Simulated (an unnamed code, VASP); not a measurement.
# AlClF2 in VASP and in the unnamed code

Contents of INCAR:

```
SYSTEM = AlClF2
PREC = Accurate ; ENCUT = 520
EDIFF = 1E-6 ; ISMEAR = 0
SIGMA = 0.1 ; LREAL = .FALSE.
LASPH = .TRUE. ; NELM = 150
ALGO = Normal ; ISIF = 2
LWAVE = .FALSE. ; LCHARG = .TRUE.
ISPIN = 2 ; MAGMOM = 0 0 1 1
LORBIT = 11 ; GGA = PE
LELF = .TRUE. ; LVHAR = .TRUE.
NBANDS = 24
```

File KPOINTS:

```
Automatic mesh
0
G
  6 6 6
  0 0 0
```

Contents of POSCAR:

```
AlClF2
1.0
    0.0000000000      3.7468711100      3.9343718000
    2.2098320000      0.0000000000      3.9343718000
    2.2098320000      3.7468711100      0.0000000000
Al Cl F
1 1 2
Direct
    0.0000000000      0.0000000000      0.0000000000
    0.5000000000      0.5000000000      0.5000000000
    0.3398338300      0.6601661700      0.3398338300
    0.6601661700      0.3398338300      0.6601661700
```

Input for the unnamed code:

```yaml
crystal:
  lattice:
    - [0.0, 3.74687111, 3.9343718]
    - [2.209832, 0.0, 3.9343718]
    - [2.209832, 3.74687111, 0.0]
  atoms:
    - { symbol: Al, position: [0.0, 0.0, 0.0] }
    - { symbol: Cl, position: [0.5, 0.5, 0.5] }
    - { symbol: F, position: [0.33983383, 0.66016617, 0.33983383], spin: 1.0 }
    - { symbol: F, position: [0.66016617, 0.33983383, 0.66016617], spin: 1.0 }
basis:
  ecutwfc: 420
kpoints:
  mp_grid: { grid: [6, 6, 6] }
hamiltonian:
  xc: pbe
scf:
  occupations: { method: gaussian, width: 0.1 }
  lower_state_search: "off"
output:
  forces: true
  stress: true
  eigenvalues: true
  populations: true
magnetization:
  spin_polarized: true
```

Alike in both runs: task single point; functional PBE; k mesh 6 × 6 × 6; occupations gaussian, width 0.1 eV; collinear spin.

```csv
,VASP,unnamed code
version,VASP 6.6.1,unnamed code
potentials or method,"VASP PAW PBE potentials, release 64 (Al, Cl, F)","scalar-relativistic, plane waves, PAW"
plane-wave cutoff (eV),520,420
valence electrons in the cell,24,24
```

```tsv
	VASP	unnamed code	unnamed code less VASP
gap on the k mesh at the Fermi level (eV)	none	none	-
rms of the force components (eV/Å)	19.030	21.143	+2.1128
net moment per atom (μB)	0.01	0.00	-0.010
```

Atom by atom the forces differ by 2.113 eV/Å (rms over components). A gap of «none» marks a metal or a gap that the smearing closes. The unnamed code's warnings: seeded moment not kept.

Run times:

|  | VASP | unnamed code |
| --- | --- | --- |
| wall time | not given | 14 s |
| run on | 1 core | 1 thread |
| processor | Intel Xeon 6975P-C (Granite Rapids) | Arm Neoverse V2 |
| launch command | `mpirun -np 1 vasp_std > vasp.out` | `dft run input.yaml --threads 1 --pin off --max-ram 2560MiB --backend cpu --events-out ev --progress --plain --runs-dir out` |

Each time is that of a single run on a host shared with other jobs, which can slow it. A run may also have computed things that aren't shown. The unnamed code was a development build.
